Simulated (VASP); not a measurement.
# SrOs: single point with r2SCAN+U

SrOs:

```
CELL_PARAMETERS angstrom
3.58479 0.00000 0.00000
0.00000 3.58479 0.00000
0.00000 0.00000 3.58479
ATOMIC_POSITIONS crystal
Sr 0.00000 0.00000 0.00000
Os 0.50000 0.50000 0.50000
```

```
Program             : VASP 6.6.1
Task                : single point
Functional          : r2SCAN
Potentials or basis : VASP PAW PBE potentials, release 64 (Sr_sv, Os_sv_GW)
Cutoff              : 620 eV
k mesh              : 10 × 10 × 10
Occupations         : gaussian, width 0.05 eV
Spin                : no spin polarisation
Hubbard terms       : Os d U = 3.0 eV
```

The pressure is 1.5 GPa and the band gap on the k mesh is zero (bands 13 and 14 overlap by 2.92 eV).

Levels at points of the mesh, in eV from the Fermi level:
| k point | band 11 | band 12 | band 13 | band 14 | band 15 | band 16 |
| --- | --- | --- | --- | --- | --- | --- |
| (0.00, 0.00, 0.00) | -1.81 | -0.42 | -0.42 | -0.42 | 5.69 | 5.69 |
| (0.50, 0.00, 0.00) | -0.64 | -0.64 | -0.50 | -0.14 | 2.31 | 3.40 |
| (0.50, 0.50, 0.00) | -1.36 | -1.36 | 2.17 | 2.20 | 3.10 | 3.10 |
| (0.50, 0.50, 0.50) | -1.18 | 0.83 | 0.83 | 0.83 | 2.23 | 2.23 |

Eigenvalues of the final occupation matrices:
```csv
site,spin,trace,eigenvalues
site 2 d,1,2.77,0.30 0.30 0.72 0.72 0.72
site 2 d,2,2.77,0.30 0.30 0.72 0.72 0.72
```

Run time: 110 s on 1 thread of AMD EPYC 9R45 96-Core Processor (Zen 5), with other jobs on the host, peak memory 0.2 GiB.

Caveat: the PAW data sets were made with another functional, which shifts forces and pressure a little; spin-orbit coupling is left out, which moves the levels of the heavy elements; U without spin polarisation on a metal has little footing; the U is typed as a test and isn't derived for this compound.
